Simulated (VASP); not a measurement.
Input of a VASP 6.6.1 run:

The input INCAR:

```
ALGO = Normal
EDIFF = 1E-7
EDIFFG = -0.01
ENCUT = 600
IBRION = 2
ISIF = 3
ISMEAR = -1
LASPH = T
LCHARG = F
LREAL = F
LWAVE = F
NELM = 80
NSW = 80
PREC = Accurate
PSTRESS = 200.0
SIGMA = 0.1
```

File KPOINTS:

```
k-points
0
Gamma
  9 9 9
```

File POSCAR:

```
LiPb
1.0
    2.4935000000      1.4396229000      2.0626666700
   -2.4935000000      1.4396229000      2.0626666700
    0.0000000000     -2.8792457900      2.0626666700
Li Pb
1 1
Direct
    0.5000000000      0.5000000000      0.5000000000
    0.0000000000      0.0000000000      0.0000000000
```

Potentials or basis: VASP PAW LDA potentials, release 64 (Li_sv, Pb_d).

Run with:

```sh
$ cat potpaw_LDA.64/Li_sv/POTCAR potpaw_LDA.64/Pb_d/POTCAR > POTCAR
$ mpirun -np 1 vasp_std > vasp.out
```

Problem. Predict the band gap on the k mesh.

Solution. Zero (an odd number of electrons rules out a gap without spin polarisation).

Problem. What does it give for the space group after relaxing (to 0.1 Å)?

Solution. Pm-3m (No. 221).

Problem. Predict the relaxed cell.

Solution. a = 3.163 Å, b = 3.163 Å, c = 3.163 Å, α = 89.99°, β = 89.99°, γ = 89.99°.

Final structure:
```
Li Pb
1.0
     2.23627    1.29111    1.82619
    -2.23627    1.29111    1.82619
     0.00000   -2.58222    1.82619
Li Pb
1 1
Cartesian
  0.0000 0.0000 2.7393
  0.0000 0.0000 0.0000
```

Caveat: spin-orbit coupling is left out, which moves the levels of the heavy elements. LDA usually gives volumes a few per cent too small.

The LDA cell relaxation behind this (2 atoms in its input) needed 2.5 min of wall time on one MPI rank of Intel Xeon Platinum 8259CL (Skylake/Cascade Lake). The host was shared, so the time is rough.
